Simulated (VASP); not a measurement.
**TaF3: single point with PBE**

TaF3:

```xyz
4
Lattice="3.9012 0.0000 0.0000 0.0000 3.9012 0.0000 0.0000 0.0000 3.9012" Properties=species:S:1:pos:R:3 pbc="T T T"
Ta   -0.0066    0.0007    0.0026
F     1.9908    0.0039    0.0047
F    -0.0207    1.9283   -0.0299
F     0.0433    0.0121    1.9509
```

```json
{"Program": "VASP 6.6.1", "Task": "single point", "Functional": "PBE", "Potentials or basis": "VASP PAW PBE potentials, release 64 (Ta_pv, F)", "Cutoff": "600 eV", "k mesh": "3 × 3 × 3", "Occupations": "fermi-dirac, width 0.1 eV", "Spin": "no spin polarisation", "Dipole correction": "no", "Further INCAR settings": "ALGO = Normal; EDIFF = 1e-06; NBANDS = 24"}
```

```
Pressure               : 27.4 GPa
Largest force          : 1.990 eV/Å
Band gap on the k mesh : zero (band 16 reaches 5.88 eV, above the bottom of band 17 at 3.70 eV)
```

Forces on the atoms (eV/Å):
```
Ta   1.814 -0.803 -0.165
F   -1.725 -0.011  0.002
F    0.021  0.841  0.077
F   -0.109 -0.027  0.086
```

Stress tensor (GPa, compression positive):
```
27.71 -0.03 -0.01
-0.03 27.40 -0.05
-0.01 -0.05 27.10
```

Levels at points of the mesh, in eV from the Fermi level:
```tsv
k point	band 13	band 14	band 15	band 16	band 17	band 18
(0.00, 0.00, 0.00)	-9.17	-9.16	-9.15	-1.24	-1.23	-1.22
```

Run time: 22 s on 1 thread of Intel(R) Xeon(R) 6975P-C (Granite Rapids), on a shared host, peak memory 0.18 GiB.

Caveat: the k points lie up to 0.54 Å⁻¹ apart; spin-orbit coupling is left out, which moves the levels of the heavy elements; forces of over 1 eV/Å act on the atoms, so gaps and moduli don't describe the material at rest.
